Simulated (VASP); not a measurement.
# WC in VASP: further runs

WC is run at these levels: PBE+U, PBEsol+U, PBE, r2SCAN0+D3(BJ); tasks: single point.

Everything below comes from runs of VASP 6.6.1. Logs are shortened: lines on timing, memory, paths and dates and some standing lists are left out, and cuts for length are marked.

## (1) The cell of the first run

It takes space group P-6m2 (No. 187, hexagonal). Conventional cell: a = 2.925 Å, b = 2.925 Å, c = 2.845 Å, α = 90.00°, β = 90.00°, γ = 120.00°. W (site symmetry -6m2) has 6 C at 2.21 Å and 8 W at 2.84 to 2.92 Å within 3.0 Å. Within 3.0 Å of C (site symmetry -6m2) lie 6 W at 2.21 Å and 8 C at 2.84 to 2.92 Å.

## (2) Single point, PBE+U

INCAR reads:

```
SYSTEM = WC
ALGO = Normal
EDIFF = 1E-6
ENCUT = 1300
GGA = PE
GGA_COMPAT = .FALSE.
ISIF = 2
ISMEAR = -1
LASPH = .TRUE.
LCHARG = .FALSE.
LDAU = .TRUE.
LDAUJ = 0 0
LDAUL = 2 -1
LDAUPRINT = 1
LDAUTYPE = 2
LDAUU = 3 0
LMAXMIX = 4
LREAL = .FALSE.
LWAVE = .FALSE.
NBANDS = 16
NELM = 200
PREC = Accurate
SIGMA = 0.05
```

KPOINTS reads:

```
k-points
0
G
  10 10 9
  0 0 0
```

POSCAR reads:

```
WC
1.0
    2.9246169592      0.0000000000      0.0000000000
   -1.4623084796      2.5327925830      0.0000000000
    0.0000000000      0.0000000000      2.8449120325
W C
1 1
Direct
    0.0000000000      0.0000000000      0.0000000000
    0.6666666667      0.3333333333      0.5000000000
```

Potentials or basis: VASP PAW PBE potentials, release 64 (W_sv, C_h).

The run is started by

```sh
$ cat potpaw_PBE.64/W_sv/POTCAR potpaw_PBE.64/C_h/POTCAR > POTCAR
$ mpirun -np 1 vasp_std > vasp.out
```

OUTCAR:

```text
SYSTEM = WC
   EDIFF = 1E-6
   ENCUT = 1300
   GGA = PE
   ISIF = 2
   ISMEAR = -1
   LASPH = .TRUE.
   LREAL = .FALSE.
   NELM = 200
   PREC = Accurate

 ion  position               nearest neighbor table
   1  0.000  0.000  0.000-   2 2.21   2 2.21   2 2.21   2 2.21   2 2.21   2 2.21
   2  0.667  0.333  0.500-   1 2.21   1 2.21   1 2.21   1 2.21   1 2.21   1 2.21

  LATTYP: Found a hexagonal cell.
 ALAT       =     2.9246169592
 C/A-ratio  =     0.9727468835

  Lattice vectors:

 A1 = (   2.9246169592,   0.0000000000,   0.0000000000)
 A2 = (  -1.4623084796,   2.5327925830,   0.0000000000)
 A3 = (   0.0000000000,   0.0000000000,   2.8449120325)

Analysis of symmetry for initial positions (statically):
=====================================================================
 Subroutine PRICEL returns:
 Original cell was already a primitive cell.

 Routine SETGRP: Setting up the symmetry group for a
 hexagonal supercell.

 Subroutine GETGRP returns: Found 12 space group operations
 (whereof 12 operations were pure point group operations)
 out of a pool of 24 trial point group operations.

The static configuration has the point symmetry D_3h.

Analysis of symmetry for dynamics (positions and initial velocities):
=====================================================================
 Subroutine PRICEL returns:
 Original cell was already a primitive cell.

 Routine SETGRP: Setting up the symmetry group for a
 hexagonal supercell.

 Subroutine GETGRP returns: Found 12 space group operations
 (whereof 12 operations were pure point group operations)
 out of a pool of 24 trial point group operations.

The dynamic configuration has the point symmetry D_3h.

 Subroutine INISYM returns: Found 12 space group operations
 (whereof 12 operations are pure point group operations),
 and found     1 'primitive' translations

----------------------------------------------------------------------------------------

                                     Primitive cell

  volume of cell :      21.0735

  direct lattice vectors                    reciprocal lattice vectors
     2.924616959  0.000000000  0.000000000     0.341925118  0.197410559  0.000000000
    -1.462308480  2.532792583  0.000000000     0.000000000  0.394821118  0.000000000
     0.000000000  0.000000000  2.844912032     0.000000000  0.000000000  0.351504717

  length of vectors
     2.924616959  2.924616959  2.844912032     0.394821118  0.394821118  0.351504717

  position of ions in fractional coordinates (direct lattice)
     0.000000000  0.000000000  0.000000000
     0.666666667  0.333333333  0.500000000

  ion indices of the primitive-cell ions
   primitive index   ion index
                 1           1
                 2           2

----------------------------------------------------------------------------------------

 KPOINTS: k-points

Automatic generation of k-mesh.
 Grid dimensions read from file:
 generate k-points for:   10   10    9

 Generating k-lattice:

  Cartesian coordinates                     Fractional coordinates (reciprocal lattice)
     0.034192512  0.019741056  0.000000000     0.100000000 -0.000000000  0.000000000
     0.000000000  0.039482112  0.000000000     0.000000000  0.100000000  0.000000000
     0.000000000  0.000000000  0.039056080     0.000000000  0.000000000  0.111111111

  Length of vectors
     0.039482112  0.039482112  0.039056080

  Shift w.r.t. Gamma in fractional coordinates (k-lattice)
     0.000000000  0.000000000  0.000000000

 Subroutine IBZKPT returns following result:
 ===========================================

 Found     70 irreducible k-points:

 Following reciprocal coordinates:
            Coordinates               Weight
  0.000000  0.000000  0.000000      1.000000
  0.100000  0.000000  0.000000      6.000000
  0.200000  0.000000  0.000000      6.000000
  0.300000  0.000000  0.000000      6.000000
  0.400000  0.000000  0.000000      6.000000
  0.500000  0.000000  0.000000      3.000000
[... 16 lines left out ...]
  0.300000  0.100000  0.111111     24.000000
  0.400000  0.100000  0.111111     24.000000
 [... further k-points ...]
   k-points           NKPTS =     70   k-points in BZ     NKDIM =     70   number of bands    NBANDS=     16
   number of dos      NEDOS =    301   number of ions     NIONS =      2
   total plane-waves  NPLWV =  46656
   dimension x,y,z NGX =    36 NGY =   36 NGZ =   36
   dimension x,y,z NGXF=    72 NGYF=   72 NGZF=   72
   ions per type =               1   1
   NGX,Y,Z   is equivalent  to a cutoff of  20.46, 20.46, 21.04 a.u.
   NGXF,Y,Z  is equivalent  to a cutoff of  40.93, 40.93, 42.07 a.u.
 SYSTEM =  WC
   PREC   = accura    normal or accurate (medium, high low for compatibility)
   ISTART =      0    job   : 0-new  1-cont  2-samecut
   ICHARG =      2    charge: 1-file 2-atom 10-const
   ISPIN  =      1    spin polarized calculation?
   LNONCOLLINEAR =      F non collinear calculations
   LSORBIT =      F    spin-orbit coupling
   LASPH  =      T    aspherical Exc in radial PAW
   ENCUT  = 1300.0 eV  95.55 Ry    9.77 a.u.   8.60  8.60  8.36*2*pi/ulx,y,z
   NELM   =    200;   NELMIN=  2; NELMDL= -5     # of ELM steps
   EDIFF  = 0.1E-05   stopping-criterion for ELM
   LREAL  =      F    real-space projection
   EDIFFG = 0.1E-04   stopping-criterion for IOM
   NSW    =      0    number of steps for IOM
   IBRION =     -1    ionic relax: 0-MD 1-quasi-New 2-CG
   NFREE  =      0    steps in history (QN), initial steepest desc. (CG)
   ISIF   =      2    stress and relaxation
   ISYM   =      2    0-nonsym 1-usesym 2-fastsym
   POTIM  = 0.5000    time-step for ionic-motion
   TEBEG  =    0.0;   TEEND  =   0.0 temperature during run
   PSTRESS=    0.0 pullay stress
   NELECT =      18.0000    total number of electrons
   NUPDOWN=      -1.0000    fix difference up-down
   EMIN   =  10.00;   EMAX   =-10.00  energy-range for DOS
   EFERMI =   0.00;   METHOD = LEGACY
   ISMEAR =    -1;   SIGMA  =   0.05  broadening in eV -4-tet -1-fermi 0-gaus
   EFERMI_NEDOS =   21; number of points for ismear=-14 and -15
   IALGO  =     38    algorithm
   IMIX   =      4    mixing-type and parameters
     AMIX     =   0.40;   BMIX     =  1.00
     AMIX_MAG =   1.60;   BMIX_MAG =  1.00
  volume/ion in A,a.u.               =      10.54        71.11
  Fermi-wavevector in a.u.,A,eV,Ry     =   1.553292  2.935297 32.827006  2.412717
  Thomas-Fermi vector in A             =   2.657544
   LORBIT       =      0    0 simple, 1 ext, 2 COOP (PROOUT), +10 PAW based schemes
 LDA+U is selected, type is set to LDAUTYPE =  2
   angular momentum for each species LDAUL =     2   -1
   U (eV)           for each species LDAUU =   3.0  0.0
   J (eV)           for each species LDAUJ =   0.0  0.0
   GGA     = PE    functional components
   LHFCALC =     F    Hartree Fock is set to
   AEXX    =    0.0000 exact exchange contribution
   IVDW    =     0    specifies the selected vdW correction
   LEPSILON=     F    determine dielectric tensor
   LRPA    =     F    only Hartree local field effects (RPA)
 non-spin polarized calculation
  energy-cutoff  :     1300.00
  volume of cell :       21.07
 maximum number of plane-waves:      2267
 NGX is ok and might be reduce to    36

atom =   1  type =  1  l = 2

 onsite density matrix

spin component  1

  0.3402 -0.0000  0.0000 -0.0000  0.0000
 -0.0000  0.3178  0.0000 -0.0000  0.0000
  0.0000  0.0000  0.3621  0.0000 -0.0000
 -0.0000 -0.0000  0.0000  0.3178 -0.0000
  0.0000  0.0000 -0.0000 -0.0000  0.3402

spin component  2

  0.3402 -0.0000  0.0000 -0.0000  0.0000
 -0.0000  0.3178  0.0000 -0.0000  0.0000
  0.0000  0.0000  0.3621  0.0000 -0.0000
 -0.0000 -0.0000  0.0000  0.3178 -0.0000
  0.0000  0.0000 -0.0000 -0.0000  0.3402

 occupancies and eigenvectors

  o =  0.3178  v = -0.0000 -1.0000  0.0000 -0.0000 -0.0000  0.0000  0.0000  0.0000  0.0000  0.0000      0.0000  0.0000  0.0000  0.0000  0.0000  0.0000  0.0000  0.0000  0.0000  0.0000
  o =  0.3178  v =  0.0000  0.0000  0.0000  0.0000  0.0000 -0.0000 -1.0000  0.0000 -0.0000 -0.0000      0.0000  0.0000  0.0000  0.0000  0.0000  0.0000  0.0000  0.0000  0.0000  0.0000
  o =  0.3178  v = -0.0000  0.0000  0.0000 -1.0000 -0.0000  0.0000  0.0000  0.0000  0.0000  0.0000      0.0000  0.0000  0.0000  0.0000  0.0000  0.0000  0.0000  0.0000  0.0000  0.0000
  o =  0.3178  v =  0.0000  0.0000  0.0000  0.0000  0.0000 -0.0000  0.0000  0.0000 -1.0000 -0.0000      0.0000  0.0000  0.0000  0.0000  0.0000  0.0000  0.0000  0.0000  0.0000  0.0000
  o =  0.3402  v =  0.0000  0.0000  0.0000  0.0000  0.0000 -0.9997 -0.0000  0.0000  0.0000  0.0229      0.0000  0.0000  0.0000  0.0000  0.0000  0.0000  0.0000  0.0000  0.0000  0.0000
  o =  0.3402  v = -0.9997 -0.0000  0.0000  0.0000  0.0229  0.0000  0.0000  0.0000  0.0000  0.0000      0.0000  0.0000  0.0000  0.0000  0.0000  0.0000  0.0000  0.0000  0.0000  0.0000
  o =  0.3402  v =  0.0000  0.0000  0.0000  0.0000  0.0000  0.0229 -0.0000  0.0000 -0.0000  0.9997      0.0000  0.0000  0.0000  0.0000  0.0000  0.0000  0.0000  0.0000  0.0000  0.0000
  o =  0.3402  v =  0.0229 -0.0000  0.0000 -0.0000  0.9997  0.0000  0.0000  0.0000  0.0000  0.0000      0.0000  0.0000  0.0000  0.0000  0.0000  0.0000  0.0000  0.0000  0.0000  0.0000
  o =  0.3621  v = -0.0000 -0.0000 -1.0000 -0.0000  0.0000  0.0000  0.0000  0.0000  0.0000  0.0000      0.0000  0.0000  0.0000  0.0000  0.0000  0.0000  0.0000  0.0000  0.0000  0.0000
  o =  0.3621  v =  0.0000  0.0000  0.0000  0.0000  0.0000 -0.0000 -0.0000 -1.0000 -0.0000  0.0000      0.0000  0.0000  0.0000  0.0000  0.0000  0.0000  0.0000  0.0000  0.0000  0.0000

 number of electron      18.0000000 magnetization

 Free energy of the ion-electron system (eV)
  ---------------------------------------------------
  ext. energy  EPLUGINS =         0.00000000
  ---------------------------------------------------
  free energy    TOTEN  =       -19.09918505 eV

  energy without entropy =      -19.09705486  energy(sigma->0) =      -19.09811996

 E-fermi :  11.4328     XC(G=0): -13.7558

 val. band max:       11.4222887162   @ k =   0.0000   0.0000   0.1111
 cond. band min:      11.4809729534   @ k =   0.5000   0.0000   0.4444
 fundamental gap:      0.0586842372
 Fermi energy:        11.4327813615

 k-point     1 :       0.0000    0.0000    0.0000
  band No.  band energies     occupation
      1     -63.0583      2.00000
      2     -27.0129      2.00000
      3     -26.9255      2.00000
      4     -26.9255      2.00000
      5      -3.0787      2.00000
      6       7.1917      2.00000
[... 8 lines left out ...]
     15      25.4403      0.00000
     16      27.8095      0.00000
[... 419 lines left out ...]
 k-point    24 :       0.4000    0.1000    0.1111
  band No.  band energies     occupation
      1     -63.0010      2.00000
      2     -27.6276      2.00000
      3     -27.1352      2.00000
      4     -26.9905      2.00000
      5       0.3600      2.00000
      6       4.4962      2.00000
[... 8 lines left out ...]
     15      24.4447      0.00000
     16      28.5350      0.00000

 [... further k-points ...]
[... 5 lines left out ...]
  --------------------------------------------------------------------------------------
  -------------------------------------------------------------------------------------
  Total        0.8284679      0.8284679      1.0932774      0.0000000     -0.0000000      0.0000000
  in kB       62.9866910     62.9866910     83.1196089      0.0000000     -0.0000000      0.0000000
  external PRESSURE =      69.6976637 kB  Pullay stress =       0.0000000 kB

 VOLUME and BASIS-vectors are now :
 -----------------------------------------------------------------------------
  energy-cutoff  :     1300.00
  volume of cell :       21.07
      direct lattice vectors                 reciprocal lattice vectors
     2.924616959  0.000000000  0.000000000     0.341925118  0.197410559  0.000000000
    -1.462308480  2.532792583  0.000000000     0.000000000  0.394821118  0.000000000
     0.000000000  0.000000000  2.844912032     0.000000000  0.000000000  0.351504717

 POSITION                                       TOTAL-FORCE (eV/Angst)
 -----------------------------------------------------------------------------------
      0.00000      0.00000      0.00000         0.000000      0.000000      0.000000
      1.46231      0.84426      1.42246        -0.000000      0.000000      0.000000
 -----------------------------------------------------------------------------------
    total drift:                               -0.000000      0.000000      0.000000

  FREE ENERGIE OF THE ION-ELECTRON SYSTEM (eV)
  ---------------------------------------------------
  free  energy   TOTEN  =       -19.0991850469 eV

  energy  without entropy=      -19.0970548633  energy(sigma->0) =      -19.09811996
```

It took 2.7 min on 1 thread of AMD EPYC 7R43 (Zen 3), shared host; peak memory 0.23 GiB.

Results:

```
Free energy            : -19.0992 eV
Pressure               : 7.0 GPa
Band gap on the k mesh : zero (bands 9 and 10 overlap by 1.06 eV)
```

Eigenvalues of the final occupation matrices:
```csv
site,spin,trace,eigenvalues
site 1 d,1,1.68,0.32 0.32 0.34 0.34 0.36
site 1 d,2,1.68,0.32 0.32 0.34 0.34 0.36
```

Caveat: the cell stands under pressure; spin-orbit coupling is left out, which moves the levels of the heavy elements; U without spin polarisation on a metal has little footing; the U is typed as a test and isn't derived for this compound.

## (3) Single point, PBEsol+U

This run uses another cell than the first one, of 10.30 Å³/atom.

INCAR reads:

```
PREC = Accurate
ENCUT = 1300
EDIFF = 1E-6
ISMEAR = -1
SIGMA = 0.05
LREAL = F
LASPH = T
NELM = 200
ALGO = Normal
ISIF = 2
LWAVE = F
LCHARG = F
LMAXMIX = 4
LDAU = T
LDAUTYPE = 2
LDAUL = 2 -1
LDAUU = 3.5 0
LDAUJ = 0 0
LDAUPRINT = 1
GGA = PS
NBANDS = 16
GGA_COMPAT = F
```

KPOINTS reads:

```
Automatic mesh
0
Gamma
  10 10 9
```

POSCAR reads:

```
WC
1.0
    2.9016135361      0.0000000000      0.0000000000
   -1.4508067681      2.5128710342      0.0000000000
    0.0000000000      0.0000000000      2.8255379072
W C
1 1
Direct
    0.0000000000      0.0000000000      0.0000000000
    0.6666666667      0.3333333333      0.5000000000
```

Potentials or basis: VASP PAW PBE potentials, release 64 (W_sv, C_h).

The run is started by

```sh
$ cat potpaw_PBE.64/W_sv/POTCAR potpaw_PBE.64/C_h/POTCAR > POTCAR
$ mpirun -np 1 vasp_std > vasp.out
```

Run time: 94 s. Hardware: 1 thread of AMD EPYC 7R43 (Zen 3), shared host; peak memory 0.24 GiB.

Results (log left out):

| Quantity | Value |
| --- | --- |
| Free energy | -19.9613 eV |
| Pressure | 8.6 GPa |
| Band gap on the k mesh | zero (bands 9 and 10 overlap by 1.09 eV) |

Stress tensor (GPa, compression positive):
```
 7.82  0.00  0.00
 0.00  7.82  0.00
 0.00  0.00 10.05
```

Levels at points of the mesh, in eV from the Fermi level:
```tsv
k point	band 6	band 7	band 8	band 9	band 10	band 11	band 12	band 13
(0.00, 0.00, 0.00)	-4.39	-3.37	-3.37	-0.02	3.43	3.43	5.64	5.64
(0.50, 0.00, 0.00)	-7.26	-3.64	-3.58	-0.59	2.52	4.63	4.92	6.88
```

Eigenvalues of the final occupation matrices:
```
    site  spin  trace               eigenvalues
site 1 d     1   1.70  0.32 0.32 0.34 0.34 0.37
site 1 d     2   1.70  0.32 0.32 0.34 0.34 0.37
```

Caveat: the cell stands under pressure; the PAW data sets were made with another functional, which shifts forces and pressure a little; spin-orbit coupling is left out, which moves the levels of the heavy elements; U without spin polarisation on a metal has little footing; the U is typed as a test and isn't derived for this compound.

(Continued in part 2 of 2.)

The gap in the log of VASP goes by the Fermi energy; the results here count the filled bands.